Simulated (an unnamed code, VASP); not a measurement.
Two plane-wave programs on HfO2

Contents of POSCAR:

```
HfO2
1.0
    0.0000000000      2.5291823190      2.5291823190
    2.5291823190      0.0000000000      2.5291823190
    2.5291823190      2.5291823190      0.0000000000
Hf O
1 2
Direct
    0.0000000000      0.0000000000      0.0000000000
    0.2500000000      0.2500000000      0.2500000000
    0.7500000000      0.7500000000      0.7500000000
```

INCAR.step1

```
ALGO = Normal
EDIFF = 1E-5
ENCUT = 520
GGA = PE
ISIF = 2
ISMEAR = 0
LASPH = T
LCHARG = F
LREAL = F
LWAVE = T
NBANDS = 18
NELM = 100
PREC = Accurate
SIGMA = 0.01
```

The input INCAR.step2:

```
AEXX = 0.15
ALGO = Normal
EDIFF = 1E-6
ENCUT = 520
GGA = PE
HFSCREEN = 0.1
ISIF = 2
ISMEAR = 0
ISTART = 1
LASPH = T
LCHARG = F
LHFCALC = T
LREAL = F
LWAVE = F
NBANDS = 18
NELM = 100
PREC = Accurate
PRECFOCK = Normal
SIGMA = 0.01
```

Contents of KPOINTS:

```
k-points
0
Gamma
  4 4 4
```

Input for the unnamed code:

```yaml
crystal:
  lattice:
    - [0.0, 2.529182319, 2.529182319]
    - [2.529182319, 0.0, 2.529182319]
    - [2.529182319, 2.529182319, 0.0]
  atoms:
    - { symbol: Hf, position: [0.0, 0.0, 0.0] }
    - { symbol: O, position: [0.25, 0.25, 0.25] }
    - { symbol: O, position: [0.75, 0.75, 0.75] }
kpoints:
  mp_grid: { grid: [4, 4, 4] }
hamiltonian:
  xc: { exchange: pbe, correlation: pbe, exx: { coeff: 0.15, omega: 0.1 } }
scf:
  occupations: { method: fixed }
  n_extra_bands: 4
output:
  forces: true
  stress: true
  eigenvalues: true
```

Alike in both runs: task single point; functional PBE-based screened hybrid with a share of 0.15 of exact exchange and HFSCREEN = 0.1; k mesh 4 × 4 × 4; no spin polarisation.

|  | VASP | unnamed code |
| --- | --- | --- |
| version | VASP 6.6.1 | unnamed code |
| potentials or method | VASP PAW PBE potentials, release 64 (Hf_pv, O) | plane waves |
| plane-wave cutoff (eV) | 520 | 420 |
| occupations | gaussian, width 0.01 eV | fixed |
| valence electrons in the cell | 22 | 38 |

```csv
,VASP,unnamed code,unnamed code less VASP
gap on the k mesh at the Fermi level (eV),4.96,4.97,+0.008
pressure (GPa),-2.6,2.0,+4.63
```

VASP's potentials were made for PBE, not for PBE-based screened hybrid. One of these differences is far larger than is usual between the two programs; its cause wasn't traced. VASP's potentials hold 22 valence electrons a cell and the unnamed code's 38, so a difference there can come from the potentials and not from the codes. The unnamed code's warnings: stress exchange threshold loose, stress scf threshold loose.

The k mesh is coarse, so the values compare programs but aren't converged. Spin-orbit coupling is off throughout.

How long it took:

- unnamed code: 3.4 s of wall time on 4 threads of an Intel Xeon 6975P-C (Granite Rapids), started by `dft run input.yaml --threads 4 --pin off --max-ram 3686MiB --backend cpu --events-out ev --progress --plain --runs-dir out`.

Each time is that of a single run on a shared host, so it is rough. A time includes anything else that the run computed. The unnamed code was a development build. These times show the scale of the cost.
